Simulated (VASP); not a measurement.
A run of VASP 6.6.1:

The input INCAR:

```
ALGO = Normal
EDIFF = 1E-6
ENCUT = 520
GGA = PS
ISIF = 2
ISMEAR = -1
LASPH = T
LCHARG = T
LELF = T
LREAL = F
LVHAR = T
LWAVE = F
NBANDS = 20
NELM = 60
PREC = Accurate
SIGMA = 0.1
```

The input KPOINTS:

```
k-points
0
Gamma
  5 5 5
```

Contents of POSCAR:

```
Na3Al
1.0
    0.0000000000      3.8330000000      3.8330000000
    3.8330000000      0.0000000000      3.8330000000
    3.8330000000      3.8330000000      0.0000000000
Na Al
3 1
Direct
    0.2500000000      0.2500000000      0.2500000000
    0.7434776937      0.7434776937      0.7565223063
    0.5000000000      0.5000000000      0.5000000000
    0.0000000000      0.0000000000      0.0000000000
```

Potentials or basis: VASP PAW PBE potentials, release 64 (Na_pv, Al).

Run with:

```sh
$ cat potpaw_PBE.64/Na_pv/POTCAR potpaw_PBE.64/Al/POTCAR > POTCAR
$ mpirun -np 1 vasp_std > vasp.out
```

Hardware: 1 thread of Intel Xeon 6975P-C, on a shared host.

**Question.** Estimate the wall time of this run.

**Answer.** Run time: 53 s on 1 thread of Intel Xeon 6975P-C (shared host), peak memory 0.25 GiB. Counts: scf iterations 12, k points 27.
